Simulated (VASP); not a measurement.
Crystal: PbS.

```
CELL_PARAMETERS angstrom
0.00000 2.96500 2.96500
2.96500 0.00000 2.96500
2.96500 2.96500 0.00000
ATOMIC_POSITIONS crystal
Pb 0.50000 0.50000 0.50000
S 0.00000 0.00000 0.00000
```

Base run:

| Property | Result |
| --- | --- |
| Program | VASP 6.6.1 |
| Functional | RPBE |
| Dispersion | D4 |
| Potentials or basis | VASP PAW PBE potentials, release 64 (Pb_d, S) |
| Cutoff | 500 eV |
| k mesh | 8 × 8 × 8 |
| Occupations | gaussian, width 0.05 eV |
| Spin | no spin polarisation |

Its results: band gap on the k mesh 0.46 eV; pressure 0.2 GPa.

Problem. The run is repeated on the same cell with these changes: functional from RPBE to PBE; dispersion from D4 to none. What comes out?

Solution. Band gap on the k mesh 0.36 eV; pressure 2.2 GPa.

Several settings changed at once.

Caveats: spin-orbit coupling is left out, which moves the levels of the heavy elements; the PAW data sets were made with another functional, which shifts forces and pressure a little (at least some runs).

A k mesh can miss the band edges.

Wall-clock times with 2 atoms in the input: PBE single point, 9.4 s; RPBE+D4 single point, 20 s. They ran on one MPI rank of Intel Xeon 8481C. Launch command: `mpirun -np 1 vasp_std > vasp.out`. The times give a sense of scale, and aren't a controlled comparison. The hosts were shared with other jobs.
